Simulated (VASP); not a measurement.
# MgAl14N16 (a cell with a defect) in VASP: notebook, part 2 of 2

VASP 6.6.1. The steps go on from the part before.

### 4 Single point, PBE

INCAR reads:

```
  PREC = Accurate
  ENCUT = 520
  EDIFF = 1E-6
  ISMEAR = -1
  SIGMA = 0.01
  LREAL = Auto
  LASPH = True
  NELM = 120
  ALGO = Normal
  ISIF = 2
  LWAVE = False
  LCHARG = False
  GGA = PE
  NBANDS = 83
  NELECT = 128.0
  GGA_COMPAT = False
```

KPOINTS reads:

```
Automatic mesh
0
Gamma
  1 1 1
  0.25 0.25 0.25
```

POSCAR reads:

```
MgAl14N16
1.0
    6.2595139100      0.0000000600      0.0000000000
   -3.1297570100      5.4208980300      0.0000000000
    0.0000000000      0.0000000000     10.0348065900
Mg N Al
1 16 14
Direct
    0.1637669534      0.3371221853      0.4883069700
    0.3383539817      0.1625284178      0.4919541753
    0.1593703062      0.3418433588      0.1878471681
    0.3306200065      0.1703498157      0.9299602256
    0.1618758558      0.3390960280      0.6996702863
    0.3407111858      0.6882516437      0.4333425822
    0.1560927154      0.8211303673      0.1861163923
    0.3337714801      0.6738226692      0.9402347634
    0.1594534957      0.8181930311      0.6926614816
    0.8126725025      0.1600085348      0.4333453725
    0.6795477464      0.3444582335      0.1861557553
    0.8273353639      0.1672833441      0.9402538968
    0.6827770595      0.3414388075      0.6926912779
    0.8304191292      0.6702188328      0.4411745219
    0.6660360889      0.8349332408      0.1881216128
    0.8288435739      0.6720546910      0.9380067185
    0.6665102057      0.8342398132      0.6888868199
    0.3324241738      0.1685139575      0.7179034230
    0.1684220945      0.3326205326      1.0070085466
    0.3231725576      0.6679985420      0.2443258849
    0.1686634055      0.8348098350      0.4956932608
    0.3295254987      0.6645507737      0.7530641405
    0.1690188333      0.8447901002      1.0065542280
    0.8331453061      0.1778255087      0.2443344551
    0.6660691674      0.3321156292      0.4956944566
    0.8364512475      0.1714354236      0.7530733086
    0.6562200162      0.3319763535      1.0065691759
    0.8350771324      0.6655810402      0.2442244380
    0.6628651237      0.8379687157      0.4940179918
    0.8332199439      0.6677808603      0.7515453270
    0.6648576947      0.8362361614      1.0027133966
```

Potentials or basis: VASP PAW PBE potentials, release 64 (Mg, N, Al).

Command:

```bash
cat potpaw_PBE.64/Mg/POTCAR potpaw_PBE.64/N/POTCAR potpaw_PBE.64/Al/POTCAR > POTCAR
mpirun -np 1 vasp_std > vasp.out
```

OUTCAR:

```text
PREC = Accurate
   ENCUT = 520
   EDIFF = 1E-6
   ISMEAR = -1
   LREAL = Auto
   LASPH = True
   NELM = 120
   ISIF = 2
   GGA = PE
   NELECT = 128.0

 ion  position               nearest neighbor table
   1  0.164  0.337  0.488-   2 1.89  10 1.98   6 1.98   5 2.12  18 2.94  24 3.03  20 3.04  25 3.10
                            21 3.10  29 3.13  29 3.13  21 3.16  25 3.16  26 3.19  22 3.20
   2  0.338  0.163  0.492-  25 1.78  21 1.78   1 1.89  18 2.27
   3  0.159  0.342  0.188-  19 1.82  20 1.86  24 1.86
   4  0.331  0.170  0.930-  19 1.92  23 1.92  27 1.93  18 2.13
   5  0.162  0.339  0.700-  26 1.84  22 1.84  18 1.86   1 2.12
   6  0.341  0.688  0.433-  21 1.84  29 1.85  20 1.90   1 1.98
   7  0.156  0.821  0.186-  23 1.81  20 1.83  28 1.84
   8  0.334  0.674  0.940-  22 1.88  31 1.90  23 1.94  19 1.97
   9  0.159  0.818  0.693-  22 1.86  30 1.87  18 1.92  21 1.98
  10  0.813  0.160  0.433-  25 1.84  29 1.85  24 1.90   1 1.98
  11  0.680  0.344  0.186-  27 1.81  24 1.83  28 1.84
  12  0.827  0.167  0.940-  26 1.88  31 1.90  27 1.94  19 1.97
  13  0.683  0.341  0.693-  26 1.86  30 1.87  18 1.92  25 1.98
  14  0.830  0.670  0.441-  29 1.89  25 1.91  21 1.91  28 1.98
  15  0.666  0.835  0.188-  31 1.86  28 1.92  20 1.94  24 1.94
  16  0.829  0.672  0.938-  30 1.87  31 1.89  27 1.97  23 1.97
[... 15 lines left out ...]
  25  0.666  0.332  0.496-   2 1.78  10 1.84  14 1.91  13 1.98  18 2.87  24 3.07  29 3.08   1 3.10
                            28 3.10  21 3.11  26 3.15  21 3.15  30 3.15   1 3.16  29 3.18
  26  0.836  0.171  0.753-   5 1.84  13 1.86  12 1.88  17 1.94  22 3.09  31 3.09  30 3.12  19 3.12
                            18 3.13  30 3.14  27 3.14  25 3.15  18 3.17  29 3.17  22 3.17   1 3.19
  27  0.656  0.332  0.007-  11 1.81   4 1.93  12 1.94  16 1.97  24 2.99  28 2.99  23 3.05  19 3.06
                            31 3.13  31 3.13  30 3.14  26 3.14  19 3.20  23 3.21
  28  0.835  0.666  0.244-   7 1.84  11 1.84  15 1.92  14 1.98  27 2.99  23 3.00  24 3.05  31 3.05
                            20 3.05  25 3.10  21 3.10  29 3.13  20 3.21  24 3.21
  29  0.663  0.838  0.494-  10 1.85   6 1.85  14 1.89  17 1.96  25 3.08  21 3.08  20 3.11  24 3.11
                            28 3.13   1 3.13   1 3.13  22 3.17  26 3.17  30 3.18  21 3.18  25 3.18
  30  0.833  0.668  0.752-   9 1.87  13 1.87  16 1.87  17 1.91  31 3.11  22 3.12  26 3.12  23 3.14
[... 209 lines left out ...]
   LRPA    =     F    only Hartree local field effects (RPA)
 non-spin polarized calculation
  energy-cutoff  :      520.00
  volume of cell :      340.50
 maximum number of plane-waves:      9148
 NGX is ok and might be reduce to    48
   NGX = 23   NGY = 23   NGZ = 37

 number of electron     128.0000002 magnetization

 Free energy of the ion-electron system (eV)
  ---------------------------------------------------
  ext. energy  EPLUGINS =         0.00000000
  ---------------------------------------------------
  free energy    TOTEN  =      -198.26176815 eV

  energy without entropy =     -198.26176815  energy(sigma->0) =     -198.26176815

 E-fermi :   7.0379     XC(G=0): -10.7672

 val. band max:        6.7224968300   @ k =   0.2500   0.2500   0.2500
 cond. band min:      10.6465165340   @ k =   0.5000   0.2500   0.2500
 fundamental gap:      3.9240197040
 Fermi energy:         7.0379015255

 k-point     1 :       0.2500    0.2500    0.2500
  band No.  band energies     occupation
      1      -9.6044      2.00000
      2      -9.0010      2.00000
      3      -8.9625      2.00000
      4      -8.8306      2.00000
      5      -8.4112      2.00000
      6      -8.3332      2.00000
[... 463 lines left out ...]
     75      12.4722      0.00000
     76      12.5716      0.00000
 [bands above 76 left out]

------------------------ aborting loop because EDIFF is reached ----------------------------------------

  FORCE on cell =-STRESS in cart. coord.  units (eV):
  Direction    XX          YY          ZZ          XY          YZ          ZX
  --------------------------------------------------------------------------------------
  -------------------------------------------------------------------------------------
  Total       46.0765449     44.5248381     44.7357719     -1.3501619     -0.6199059      1.0470110
  in kB      216.8051690    209.5038827    210.4963950     -6.3529521     -2.9168592      4.9265283
  external PRESSURE =     212.2684823 kB  Pullay stress =       0.0000000 kB

 VOLUME and BASIS-vectors are now :
 -----------------------------------------------------------------------------
  energy-cutoff  :      520.00
  volume of cell :      340.50
      direct lattice vectors                 reciprocal lattice vectors
     6.259513910  0.000000060  0.000000000     0.159756813  0.092235641  0.000000000
    -3.129757010  5.420898030  0.000000000    -0.000000002  0.184471279  0.000000000
     0.000000000  0.000000000 10.034806590     0.000000000  0.000000000  0.099653141

 POSITION                                       TOTAL-FORCE (eV/Angst)
 -----------------------------------------------------------------------------------
     -0.03001      1.82750      4.90007        -0.144618      0.086131     -0.029769
      1.60926      0.88105      4.93667         0.298807     -0.173583      0.062608
     -0.07231      1.85310      1.88501        -0.185283      0.096836      0.060920
      1.53637      0.92345      9.33197         0.206534     -0.117828      0.022238
     -0.04802      1.83820      7.02106        -0.223880      0.128381      0.070998
     -0.02137      3.73094      4.34851         0.137312     -0.144046      0.080510
[... 23 lines left out ...]
      3.12556      3.61997      7.54161         0.100324     -0.064568      0.016114
      1.54447      4.53315      0.02723        -0.087517      0.045723      0.003874
 -----------------------------------------------------------------------------------
    total drift:                               -0.005794      0.009886      0.006735

  FREE ENERGIE OF THE ION-ELECTRON SYSTEM (eV)
  ---------------------------------------------------
  free  energy   TOTEN  =      -198.2617681467 eV

  energy  without entropy=     -198.2617681467  energy(sigma->0) =     -198.26176815
```

Wall time 5.6 min (1 thread of Intel Xeon (Emerald Rapids), shared host); peak memory 0.48 GiB.

Results:

```
Free energy   : -198.2618 eV
Largest force : 0.351 eV/Å
```

Forces on the atoms (eV/Å):
```
Mg  -0.145  0.086 -0.030
N    0.299 -0.174  0.063
N   -0.185  0.097  0.061
N    0.207 -0.118  0.022
N   -0.224  0.128  0.071
N    0.137 -0.144  0.081
N   -0.110  0.119 -0.016
N    0.156 -0.091 -0.022
N   -0.176  0.135 -0.061
N    0.185 -0.034  0.081
N   -0.156  0.049 -0.018
N    0.148 -0.092 -0.025
N   -0.210  0.087 -0.065
N    0.165 -0.086 -0.224
N   -0.119  0.068 -0.011
N    0.137 -0.076  0.021
N   -0.152  0.100 -0.039
Al   0.132 -0.073 -0.014
Al  -0.073  0.046  0.016
Al   0.122 -0.094 -0.009
Al  -0.105  0.147  0.024
Al   0.122 -0.106  0.010
Al  -0.124  0.041 -0.013
Al   0.147 -0.064 -0.010
Al  -0.176  0.013  0.023
Al   0.150 -0.061  0.010
Al  -0.098  0.083 -0.014
Al   0.081 -0.049  0.046
Al  -0.151  0.081  0.024
Al   0.100 -0.065  0.016
Al  -0.088  0.046  0.004
```

Caveat: the k points lie up to 0.58 Å⁻¹ apart; the cell carries a net charge on a neutralising background, which shifts energy and pressure; the cell is charged against a uniform background, so pressure and absolute levels hang on convention.
